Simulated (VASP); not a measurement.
Input of a VASP 6.6.1 run:

File INCAR:

```
ALGO = Normal ; DIPOL = 0.5 0.5 0.638
EDIFF = 1E-6 ; ENCUT = 400
GGA = PE ; GGA_COMPAT = F
IDIPOL = 3 ; ISIF = 2
ISMEAR = 1 ; LASPH = T
LCHARG = F ; LDIPOL = T
LREAL = F ; LWAVE = F
NBANDS = 96 ; NELM = 120
NELMDL = -8 ; PREC = Accurate
SIGMA = 0.1
```

Contents of KPOINTS:

```
k-points
0
Gamma
  9 9 1
```

Contents of POSCAR:

```
Ru
1.0
   -0.0000000292      5.5699374420      0.0000000000
   -4.8237073077     -2.7849687463      0.0000000000
    0.0000000000      0.0000000000     24.5759641797
Ru
12
Direct
    0.6666666667      0.6666666667      0.5619691853
    0.6735830022      0.1618962410      0.5492621577
    0.1549799054      0.6597503311      0.5492621577
    0.1714370923      0.1783534279      0.5492621577
    0.8357490812      0.4929371229      0.6406378273
    0.8403962104      0.0094786250      0.6406378273
    0.3238547083      0.4975842521      0.6406378273
    0.3333333333      0.0000000000      0.6386547219
    0.6666666667      0.6666666667      0.7216617387
    0.6577904951      0.1601338649      0.7221207618
    0.1690100365      0.6755428383      0.7221207618
    0.1731994684      0.1643232968      0.7221207618
```

Potentials or basis: VASP PAW PBE potentials, release 64 (Ru_pv).

Launch:

```bash
$ cat potpaw_PBE.64/Ru_pv/POTCAR > POTCAR
$ mpirun -np 1 vasp_std > vasp.out
```

**Question.** What does it give for the band gap on the k mesh?

**Answer.** Zero (bands 84 and 85 overlap by 0.71 eV).

**Question.** What does it give for the largest force?

**Answer.** 1.645 eV/Å.

Forces on the atoms (eV/Å):
```
Ru   0.000  0.000 -1.645
Ru  -0.144  0.015  1.631
Ru   0.085  0.117  1.631
Ru   0.059 -0.133  1.631
Ru   0.130  0.319 -1.017
Ru  -0.341 -0.047 -1.017
Ru   0.211 -0.272 -1.017
Ru   0.000  0.000 -0.917
Ru   0.000  0.000  0.089
Ru  -0.035 -0.023  0.211
Ru  -0.002  0.042  0.211
Ru   0.037 -0.019  0.211
```

The PBE single point behind this (12 atoms in its input) needed 35 min of wall time on one MPI rank of Intel Xeon 8259CL. The host was shared, so the time is rough.
